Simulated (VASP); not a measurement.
Crystal: AcTe.

```xyz
4
Lattice="4.3498 0.0000 0.0000 -2.1749 3.7670 0.0000 0.0000 0.0000 8.8358" Properties=species:S:1:pos:R:3 pbc="T T T"
Ac    0.0000    0.0000    0.0000
Ac    0.0000    0.0000    4.4179
Te    0.0000    2.5113    2.2090
Te    2.1749    1.2557    6.6269
```

```yaml
Program: VASP 6.6.1
Task: relaxation of shape and atoms at fixed volume
Functional: PBEsol
Potentials_or_basis: VASP PAW PBE potentials, release 64 (Ac, Te)
Cutoff: 600 eV
k_mesh: 8 × 8 × 4
Occupations: gaussian, width 0.05 eV
Spin: no spin polarisation
```

At the start: pressure 0.1 GPa; volume 36.20 Å³/atom.

Q: Where does the relaxation end?

A: Over 4 steps the energy falls by 3.6 meV/atom; space group P6_3/mmc (No. 194, to 0.1 Å) before and after.

The path:
| step | energy change (eV) | largest force (eV/Å) | pressure (GPa) | volume (Å³) |
| --- | --- | --- | --- | --- |
| 1 | 0.0000 | 0.0000 | 0.10 | 144.78 |
| 2 | -0.0095 | 0.0000 | 0.24 | 144.78 |
| 3 | -0.0145 | 0.0000 | 0.41 | 144.78 |
| 4 | -0.0145 | 0.0000 | 0.44 | 144.78 |

Final structure:
```cif
data_structure
_symmetry_space_group_name_H-M 'P 1'
_symmetry_Int_Tables_number 1
_cell_length_a 4.4019
_cell_length_b 4.4019
_cell_length_c 8.6277
_cell_angle_alpha 90.000
_cell_angle_beta 90.000
_cell_angle_gamma 120.000
_cell_volume 144.78
loop_
_atom_site_label
_atom_site_type_symbol
_atom_site_fract_x
_atom_site_fract_y
_atom_site_fract_z
_atom_site_occupancy
Ac1 Ac 0.00000 0.00000 0.00000 1
Ac2 Ac 0.00000 0.00000 0.50000 1
Te1 Te 0.33333 0.66667 0.25000 1
Te2 Te 0.66667 0.33333 0.75000 1
```

Caveat: the PAW data sets were made with another functional, which shifts forces and pressure a little.

The PBEsol cell relaxation behind this (4 atoms in its input) took 3 min of wall time on one MPI rank of AMD EPYC 9R45 (Zen 5). Command: `mpirun -np 1 vasp_std > vasp.out`. The host was shared with other jobs, which can slow a run.
